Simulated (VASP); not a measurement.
Wanted: the native input for a VASP 6.6.1 run.

* Task: single point
* Functional: r2SCAN
* Potentials or basis: VASP PAW PBE potentials, release 64 (Ir)
* Cutoff: 550 eV
* k mesh: 15 × 15 × 15
* Occupations: fermi-dirac, width 0.1 eV
* Spin: no spin polarisation
* Dipole correction: no
* Further INCAR settings: ALGO = Normal; EDIFF = 1e-06; NBANDS = 10

Ir:

```xyz
1
Lattice="0.0000 1.9711 1.9711 1.9711 0.0000 1.9711 1.9711 1.9711 0.0000" Properties=species:S:1:pos:R:3 pbc="T T T"
Ir    0.0000    0.0000    0.0000
```

These files were run (other wordings do the same):

POSCAR

```
Ir
1.0
    0.0000000000      1.9710560000      1.9710560000
    1.9710560000      0.0000000000      1.9710560000
    1.9710560000      1.9710560000      0.0000000000
Ir
1
Direct
    0.0000000000      0.0000000000      0.0000000000
```

INCAR.step1

```
SYSTEM = Ir
  PREC = Accurate
  ENCUT = 550
  ISMEAR = -1
  SIGMA = 0.1
  LREAL = .False.
  LASPH = .True.
  NELM = 120
  NBANDS = 10
  GGA = PE
  ALGO = Normal
  EDIFF = 1E-5
  LWAVE = .True.
  LCHARG = .False.
  GGA_COMPAT = .False.
```

INCAR.step2

```
SYSTEM = Ir
  PREC = Accurate
  ENCUT = 550
  EDIFF = 1E-6
  ISMEAR = -1
  SIGMA = 0.1
  LREAL = .False.
  LASPH = .True.
  NELM = 120
  ALGO = Normal
  ISIF = 2
  LWAVE = .False.
  LCHARG = .True.
  METAGGA = R2SCAN
  LMIXTAU = .True.
  LELF = .True.
  LVHAR = .True.
  NBANDS = 10
  ISTART = 1
  GGA_COMPAT = .False.
```

KPOINTS

```
regular mesh
0
Gamma
  15 15 15
  0 0 0
```

Potentials or basis: VASP PAW PBE potentials, release 64 (Ir).

Command:

```bash
$ cat potpaw_PBE.64/Ir/POTCAR > POTCAR
$ cp INCAR.step1 INCAR
$ mpirun -np 1 vasp_std > vasp.out
$ cp INCAR.step2 INCAR
$ mpirun -np 1 vasp_std > vasp.out
```

It gave:

```json
{
 "Pressure": "-21.7 GPa",
 "Band gap on the k mesh": "zero (an odd number of electrons rules out a gap without spin polarisation)"
}
```

Caveat: the cell stands under tension; the PAW data sets were made with another functional, which shifts forces and pressure a little; spin-orbit coupling is left out, which moves the levels of the heavy elements.

Run time: 61 s on 1 thread of Intel Xeon 8481C, on a shared host, peak memory 0.16 GiB.
